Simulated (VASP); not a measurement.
# CsAg5TeSe2: single point with PBE

The system is CsAg5TeSe2.

```xyz
9
Lattice="4.4257 0.0000 0.0000 0.0000 4.4257 0.0000 0.0000 0.0000 11.5345" Properties=species:S:1:pos:R:3 pbc="T T T"
Cs    2.2128    2.2128    5.7672
Te    2.2128    2.2128    0.0000
Ag    0.0000    0.0000    0.0000
Ag    0.0000    2.2128    2.2658
Ag    2.2128    0.0000    2.2658
Ag    0.0000    2.2128    9.2686
Ag    2.2128    0.0000    9.2686
Se    0.0000    0.0000    3.6755
Se    0.0000    0.0000    7.8590
```

- Program: VASP 6.6.1
- Task: single point
- Functional: PBE
- Potentials or basis: VASP PAW PBE potentials, release 64 (Cs_sv, Te, Ag, Se)
- Cutoff: 500 eV
- k mesh: 6 × 6 × 3
- Occupations: fermi-dirac, width 0.0513 eV
- Spin: no spin polarisation
- Dipole correction: no
- Further INCAR settings: ALGO = Normal; EDIFF = 1e-06; NBANDS = 51

```json
{"Pressure": "0.7 GPa", "Largest force": "0.435 eV/Å", "Band gap on the k mesh": "zero (bands 41 and 42 overlap by 0.33 eV)"}
```

Forces on the atoms (eV/Å):
```
Cs   0.000  0.000  0.000
Te   0.000  0.000  0.000
Ag   0.000  0.000  0.000
Ag   0.000  0.000 -0.360
Ag   0.000  0.000 -0.360
Ag   0.000  0.000  0.360
Ag   0.000  0.000  0.360
Se   0.000  0.000  0.435
Se   0.000  0.000 -0.435
```

Stress tensor (GPa, compression positive):
```
0.68 0.00 0.00
0.00 0.68 0.00
0.00 0.00 0.82
```

Levels at points of the mesh, in eV from the Fermi level:
```
           k point  band 38  band 39  band 40  band 41  band 42  band 43  band 44  band 45
(0.00, 0.00, 0.00)    -1.04    -0.67    -0.52    -0.36    -0.36     1.45     2.52     2.54
(0.50, 0.00, 0.00)    -0.99    -0.78    -0.47    -0.03     0.87     1.37     2.96     3.17
(0.50, 0.50, 0.00)    -2.26    -2.20    -2.11    -2.11     0.48     1.09     2.24     2.24
```

Wall time 3.8 min on 1 thread of Intel Xeon 8481C (shared host), peak memory 0.41 GiB.

Caveat: semilocal functionals underestimate gaps, and a narrow one can read as zero; spin-orbit coupling is left out, which moves the levels of the heavy elements.
